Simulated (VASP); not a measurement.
# CdSe (Fm-3m) in VASP: further runs

CdSe is run at these levels: PBE; tasks: single point.

Program: VASP 6.6.1. These are calculated values, not measurements. Logs are shortened: lines on timing, memory, paths and dates and some standing lists are left out, and cuts for length are marked.

**1. The cell of the first run**

The structure is cubic, space group Fm-3m (No. 225). The conventional cell has a = 5.498 Å, b = 5.498 Å, c = 5.498 Å, α = 90.00°, β = 90.00°, γ = 90.00°. Cd (site symmetry m-3m) has 6 Se at 2.75 Å within 3.6 Å. Within 3.6 Å of Se (site symmetry m-3m) lie 6 Cd at 2.75 Å.

**2. Single point, PBE (20.77 Å³/atom)**

Input file INCAR:

```
ALGO = Normal
EDIFF = 1E-6
ENCUT = 500
GGA = PE
GGA_COMPAT = False
ISIF = 2
ISMEAR = 0
LASPH = True
LCHARG = True
LELF = True
LREAL = False
LVHAR = True
LWAVE = False
NBANDS = 16
NELM = 120
PREC = Accurate
SIGMA = 0.05
```

Input file KPOINTS:

```
k-points
0
Gamma
  10 10 10
```

Input file POSCAR:

```
CdSe
1.0
    0.0000000000      2.7488908505      2.7488908505
    2.7488908505      0.0000000000      2.7488908505
    2.7488908505      2.7488908505      0.0000000000
Cd Se
1 1
Direct
    0.0000000000      0.0000000000      0.0000000000
    0.5000000000      0.5000000000      0.5000000000
```

Potentials or basis: VASP PAW PBE potentials, release 64 (Cd, Se).

Command:

```sh
> cat potpaw_PBE.64/Cd/POTCAR potpaw_PBE.64/Se/POTCAR > POTCAR
> mpirun -np 1 vasp_std > vasp.out
```

OUTCAR:

```text
EDIFF = 1E-6
   ENCUT = 500
   GGA = PE
   ISIF = 2
   ISMEAR = 0
   LASPH = True
   LREAL = False
   NELM = 120
   PREC = Accurate

 ion  position               nearest neighbor table
   1  0.000  0.000  0.000-   2 2.75   2 2.75   2 2.75   2 2.75   2 2.75   2 2.75
   2  0.500  0.500  0.500-   1 2.75   1 2.75   1 2.75   1 2.75   1 2.75   1 2.75

  LATTYP: Found a face centered cubic cell.
 ALAT       =     5.4977817010

  Lattice vectors:

 A1 = (   0.0000000000,   2.7488908505,   2.7488908505)
 A2 = (   2.7488908505,   0.0000000000,   2.7488908505)
 A3 = (   2.7488908505,   2.7488908505,   0.0000000000)

Analysis of symmetry for initial positions (statically):
=====================================================================
 Subroutine PRICEL returns:
 Original cell was already a primitive cell.

 Routine SETGRP: Setting up the symmetry group for a
 face centered cubic supercell.

 Subroutine GETGRP returns: Found 48 space group operations
 (whereof 48 operations were pure point group operations)
 out of a pool of 48 trial point group operations.

The static configuration has the point symmetry O_h .

Analysis of symmetry for dynamics (positions and initial velocities):
=====================================================================
 Subroutine PRICEL returns:
 Original cell was already a primitive cell.

 Routine SETGRP: Setting up the symmetry group for a
 face centered cubic supercell.

 Subroutine GETGRP returns: Found 48 space group operations
 (whereof 48 operations were pure point group operations)
 out of a pool of 48 trial point group operations.

The dynamic configuration has the point symmetry O_h .

 Subroutine INISYM returns: Found 48 space group operations
 (whereof 48 operations are pure point group operations),
 and found     1 'primitive' translations

----------------------------------------------------------------------------------------

                                     Primitive cell

  volume of cell :      41.5434

  direct lattice vectors                    reciprocal lattice vectors
     0.000000000  2.748890851  2.748890851    -0.181891544  0.181891544  0.181891544
     2.748890851  0.000000000  2.748890851     0.181891544 -0.181891544  0.181891544
     2.748890851  2.748890851  0.000000000     0.181891544  0.181891544 -0.181891544

  length of vectors
     3.887518722  3.887518722  3.887518722     0.315045395  0.315045395  0.315045395

  position of ions in fractional coordinates (direct lattice)
     0.000000000  0.000000000  0.000000000
     0.500000000  0.500000000  0.500000000

[... 72 lines left out ...]
   LSORBIT =      F    spin-orbit coupling
   LASPH  =      T    aspherical Exc in radial PAW
   ENCUT  =  500.0 eV  36.75 Ry    6.06 a.u.   7.09  7.09  7.09*2*pi/ulx,y,z
   NELM   =    120;   NELMIN=  2; NELMDL= -5     # of ELM steps
   EDIFF  = 0.1E-05   stopping-criterion for ELM
   LREAL  =      F    real-space projection
   EDIFFG = 0.1E-04   stopping-criterion for IOM
   NSW    =      0    number of steps for IOM
   IBRION =     -1    ionic relax: 0-MD 1-quasi-New 2-CG
   NFREE  =      0    steps in history (QN), initial steepest desc. (CG)
   ISIF   =      2    stress and relaxation
   ISYM   =      2    0-nonsym 1-usesym 2-fastsym
   POTIM  = 0.5000    time-step for ionic-motion
   TEBEG  =    0.0;   TEEND  =   0.0 temperature during run
   PSTRESS=    0.0 pullay stress
   NELECT =      18.0000    total number of electrons
   NUPDOWN=      -1.0000    fix difference up-down
   EMIN   =  10.00;   EMAX   =-10.00  energy-range for DOS
   EFERMI =   0.00;   METHOD = LEGACY
   ISMEAR =     0;   SIGMA  =   0.05  broadening in eV -4-tet -1-fermi 0-gaus
   EFERMI_NEDOS =   21; number of points for ismear=-14 and -15
   IALGO  =     38    algorithm
   IMIX   =      4    mixing-type and parameters
     AMIX     =   0.40;   BMIX     =  1.00
     AMIX_MAG =   1.60;   BMIX_MAG =  1.00
  volume/ion in A,a.u.               =      20.77       140.17
  Fermi-wavevector in a.u.,A,eV,Ry     =   1.238791  2.340976 20.879556  1.534604
  Thomas-Fermi vector in A             =   2.373302
   LORBIT       =      0    0 simple, 1 ext, 2 COOP (PROOUT), +10 PAW based schemes
   GGA     = PE    functional components
   LHFCALC =     F    Hartree Fock is set to
   AEXX    =    0.0000 exact exchange contribution
   IVDW    =     0    specifies the selected vdW correction
   LEPSILON=     F    determine dielectric tensor
   LRPA    =     F    only Hartree local field effects (RPA)
 non-spin polarized calculation
 Gauss-broadening in eV      SIGMA  =   0.05
  energy-cutoff  :      500.00
  volume of cell :       41.54
 maximum number of plane-waves:      1073
   NGX = 15   NGY = 15   NGZ = 15

 number of electron      17.9999990 magnetization

 Free energy of the ion-electron system (eV)
  ---------------------------------------------------
  ext. energy  EPLUGINS =         0.00000000
  ---------------------------------------------------
  free energy    TOTEN  =        -5.02329625 eV

  energy without entropy =       -5.02246565  energy(sigma->0) =       -5.02288095

 E-fermi :   3.5782     XC(G=0): -10.6528

 val. band max:        3.5775972122   @ k =   0.4000   0.4000   0.0000
 cond. band min:       3.7392649570   @ k =   0.5000   0.4000   0.0000
 fundamental gap:      0.1616677448
 Fermi energy:         3.5782235573

 k-point     1 :       0.0000    0.0000    0.0000
  band No.  band energies     occupation
      1     -10.2530      2.00000
      2      -4.7050      2.00000
      3      -4.7050      2.00000
      4      -4.6855      2.00000
      5      -4.6855      2.00000
      6      -4.6855      2.00000
[... 433 lines left out ...]
      3      -4.6689      2.00000
      4      -4.6066      2.00000
      5      -4.4730      2.00000
      6      -4.4385      2.00000
[... 8 lines left out ...]
     15      17.7547      0.00000
     16      18.7450      0.00000

 [... further k-points ...]
[... 5 lines left out ...]
  --------------------------------------------------------------------------------------
  -------------------------------------------------------------------------------------
  Total        2.8737084      2.8737084      2.8737084      0.0000000      0.0000000     -0.0000000
  in kB      110.8283332    110.8283332    110.8283332      0.0000000      0.0000000     -0.0000000
  external PRESSURE =     110.8283332 kB  Pullay stress =       0.0000000 kB

 VOLUME and BASIS-vectors are now :
 -----------------------------------------------------------------------------
  energy-cutoff  :      500.00
  volume of cell :       41.54
      direct lattice vectors                 reciprocal lattice vectors
     0.000000000  2.748890851  2.748890851    -0.181891544  0.181891544  0.181891544
     2.748890851  0.000000000  2.748890851     0.181891544 -0.181891544  0.181891544
     2.748890851  2.748890851  0.000000000     0.181891544  0.181891544 -0.181891544

 POSITION                                       TOTAL-FORCE (eV/Angst)
 -----------------------------------------------------------------------------------
      0.00000      0.00000      0.00000        -0.000000     -0.000000     -0.000000
      2.74889      2.74889      2.74889         0.000000      0.000000      0.000000
 -----------------------------------------------------------------------------------
    total drift:                               -0.000000      0.000000      0.000000

  FREE ENERGIE OF THE ION-ELECTRON SYSTEM (eV)
  ---------------------------------------------------
  free  energy   TOTEN  =        -5.0232962549 eV

  energy  without entropy=       -5.0224656458  energy(sigma->0) =       -5.02288095
```

Run time: 15 s. Hardware: 1 thread of Intel Xeon Platinum 8488C (Sapphire Rapids), shared host; peak memory 0.17 GiB.

Results:

* Free energy: -5.0233 eV
* Pressure: 11.1 GPa
* Band gap on the k mesh: zero (bands 9 and 10 overlap by 0.50 eV)

Caveat: the cell stands under pressure; semilocal functionals underestimate gaps, and a narrow one can read as zero.

**3. Single point, PBE (21.72 Å³/atom)**

This run uses another cell than the first one, of 21.72 Å³/atom.

Input file INCAR:

```
ALGO = Normal ; EDIFF = 1E-6
ENCUT = 500 ; GGA = PE
GGA_COMPAT = False ; ISIF = 2
ISMEAR = 0 ; LASPH = True
LCHARG = False ; LREAL = False
LWAVE = False ; NBANDS = 16
NELM = 120 ; PREC = Accurate
SIGMA = 0.05
```

KPOINTS is that of step 2.

Input file POSCAR:

```
CdSe
1.0
    0.0000000000      2.7899251218      2.7899251218
    2.7899251218      0.0000000000      2.7899251218
    2.7899251218      2.7899251218      0.0000000000
Cd Se
1 1
Direct
    0.0000000000      0.0000000000      0.0000000000
    0.5000000000      0.5000000000      0.5000000000
```

Potentials or basis: VASP PAW PBE potentials, release 64 (Cd, Se).

Command:

```sh
> cat potpaw_PBE.64/Cd/POTCAR potpaw_PBE.64/Se/POTCAR > POTCAR
> mpirun -np 1 vasp_std > vasp.out
```

It took 20 s on 1 thread of Intel Xeon Platinum 8488C (Sapphire Rapids), shared host; peak memory 0.18 GiB.

It converged, with:

```yaml
Free_energy: -5.1266 eV
Pressure: 6.6 GPa
Band_gap_on_the_k_mesh: zero (bands 9 and 10 overlap by 0.48 eV)
```

Levels at points of the mesh, in eV from the Fermi level:
```csv
k point,band 6,band 7,band 8,band 9,band 10,band 11,band 12,band 13
"(0.00, 0.00, 0.00)",-8.14,-0.79,-0.79,-0.79,0.41,8.67,8.67,8.67
"(0.50, 0.00, 0.00)",-7.96,-5.42,-0.07,-0.07,2.93,5.20,5.20,6.58
"(0.50, 0.50, 0.00)",-7.26,-4.70,-2.42,-2.42,-0.51,5.30,10.33,10.92
```

Caveat: the cell stands under pressure; semilocal functionals underestimate gaps, and a narrow one can read as zero.

**4. Single point, PBE (23.64 Å³/atom)**

This run uses another cell than the first one, of 23.64 Å³/atom.

Input file INCAR:

```
SYSTEM = CdSe
PREC = Accurate
ENCUT = 500
EDIFF = 1E-6
ISMEAR = 0
SIGMA = 0.05
LREAL = .False.
LASPH = .True.
NELM = 120
ALGO = Normal
ISIF = 2
LWAVE = .False.
LCHARG = .False.
GGA = PE
NBANDS = 16
GGA_COMPAT = .False.
```

Input file KPOINTS:

```
Automatic mesh
0
Gamma
  10 10 10
  0 0 0
```

Input file POSCAR:

```
CdSe
1.0
    0.0000000000      2.8701209354      2.8701209354
    2.8701209354      0.0000000000      2.8701209354
    2.8701209354      2.8701209354      0.0000000000
Cd Se
1 1
Direct
    0.0000000000      0.0000000000      0.0000000000
    0.5000000000      0.5000000000      0.5000000000
```

Command:

```sh
> cat potpaw_PBE.64/Cd/POTCAR potpaw_PBE.64/Se/POTCAR > POTCAR
> mpirun -np 1 vasp_std > vasp.out
```

It took 20 s on 1 thread of Intel Xeon Platinum 8488C (Sapphire Rapids), shared host; peak memory 0.19 GiB.

The run converged. Its results:

```
Free energy            : -5.2032 eV
Pressure               : 0.2 GPa
Band gap on the k mesh : zero (bands 9 and 10 overlap by 0.45 eV)
```

Levels at points of the mesh, in eV from the Fermi level:
```tsv
k point	band 6	band 7	band 8	band 9	band 10	band 11	band 12	band 13
(0.00, 0.00, 0.00)	-7.95	-0.64	-0.64	-0.64	0.06	8.61	8.61	8.61
(0.50, 0.00, 0.00)	-7.82	-4.98	-0.08	-0.08	2.99	5.23	5.23	5.91
(0.50, 0.50, 0.00)	-7.28	-4.13	-2.09	-2.09	-0.49	5.43	9.70	10.29
```

Caveat: semilocal functionals underestimate gaps, and a narrow one can read as zero.

**5. Single point, PBE (23.60 Å³/atom)**

This run uses another cell than the first one, of 23.60 Å³/atom.

Input file INCAR:

```
PREC = Accurate ; ENCUT = 500
EDIFF = 1E-6 ; ISMEAR = 0
SIGMA = 0.05 ; LREAL = False
LASPH = True ; NELM = 120
ALGO = Normal ; ISIF = 2
LWAVE = False ; LCHARG = False
GGA = PE ; NBANDS = 16
GGA_COMPAT = False
```

Input file KPOINTS:

```
regular mesh
0
Gamma
  10 10 10
```

Input file POSCAR:

```
CdSe
1.0
    0.0000000000      2.8685555978      2.8685555978
    2.8685555978      0.0000000000      2.8685555978
    2.8685555978      2.8685555978      0.0000000000
Cd Se
1 1
Direct
    0.0000000000      0.0000000000      0.0000000000
    0.5000000000      0.5000000000      0.5000000000
```

Command:

```sh
> cat potpaw_PBE.64/Cd/POTCAR potpaw_PBE.64/Se/POTCAR > POTCAR
> mpirun -np 1 vasp_std > vasp.out
```

It took 22 s on 1 thread of Intel Xeon Platinum 8488C (Sapphire Rapids), shared host; peak memory 0.19 GiB.

It converged, with:

- Free energy: -5.2031 eV
- Pressure: 0.3 GPa
- Band gap on the k mesh: zero (bands 9 and 10 overlap by 0.45 eV)

Levels at points of the mesh, in eV from the Fermi level:
```
           k point  band 6  band 7  band 8  band 9  band 10  band 11  band 12  band 13
(0.00, 0.00, 0.00)   -7.96   -0.64   -0.64   -0.64     0.06     8.61     8.61     8.61
(0.50, 0.00, 0.00)   -7.82   -4.99   -0.08   -0.08     2.99     5.23     5.23     5.92
(0.50, 0.50, 0.00)   -7.28   -4.14   -2.09   -2.09    -0.49     5.43     9.71    10.30
```

Caveat: semilocal functionals underestimate gaps, and a narrow one can read as zero.

**6. Summary**

```tsv
cell	gap on the mesh (eV)	pressure (GPa)
a = 3.888 Å, angles 60.0°, 2 atoms	none	11.1
a = 3.946 Å, angles 60.0°, 2 atoms	none	6.6
a = 4.059 Å, angles 60.0°, 2 atoms	none	0.2
a = 4.057 Å, angles 60.0°, 2 atoms	none	0.3
```

Alike in all rows: task single point; level PBE; potentials or basis VASP PAW PBE potentials, release 64 (Cd, Se); no spin polarisation; k mesh 10 × 10 × 10; cutoff (eV) 500; smearing gaussian 0.05 eV.

Caveats: semilocal functionals underestimate gaps, and a narrow one can read as zero; the cell stands under pressure (at least some runs).

Absolute energies hang on the potentials; compare differences alone.

The gap in the log of VASP goes by the Fermi energy; the results here count the filled bands.